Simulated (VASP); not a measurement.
Here is a VASP 6.6.1 calculation.

Contents of INCAR:

```
SYSTEM = BaO
ALGO = Normal
EDIFF = 1E-6
ENCUT = 600
GGA = PS
GGA_COMPAT = .False.
ISIF = 2
ISMEAR = 0
LASPH = .True.
LCHARG = .False.
LREAL = .False.
LWAVE = .False.
NBANDS = 15
NELM = 120
PREC = Accurate
SIGMA = 0.01
```

Contents of KPOINTS:

```
k-points
0
Gamma
  4 4 4
  0 0 0
```

The input POSCAR:

```
BaO
1.0
    0.0000000000      2.7719428467      2.7719428467
    2.7719428467      0.0000000000      2.7719428467
    2.7719428467      2.7719428467      0.0000000000
Ba O
1 1
Direct
    0.0000000000      0.0000000000      0.0000000000
    0.5000000000      0.5000000000      0.5000000000
```

Potentials or basis: VASP PAW PBE potentials, release 64 (Ba_sv, O).

The run is started by

```console
$ cat potpaw_PBE.64/Ba_sv/POTCAR potpaw_PBE.64/O/POTCAR > POTCAR
$ mpirun -np 1 vasp_std > vasp.out
```

Estimate the pressure.

-0.5 GPa.

Predict the band gap on the k mesh.

1.87 eV.

Caveat: the k points lie up to 0.49 Å⁻¹ apart; the PAW data sets were made with another functional, which shifts forces and pressure a little; spin-orbit coupling is left out, which moves the levels of the heavy elements. As with any semilocal functional, this PBEsol gap is likely too small.

The PBEsol single point behind this (2 atoms in its input) took 9.5 s (wall time) on one MPI rank of Intel Xeon 8259CL. The host was shared with other jobs.
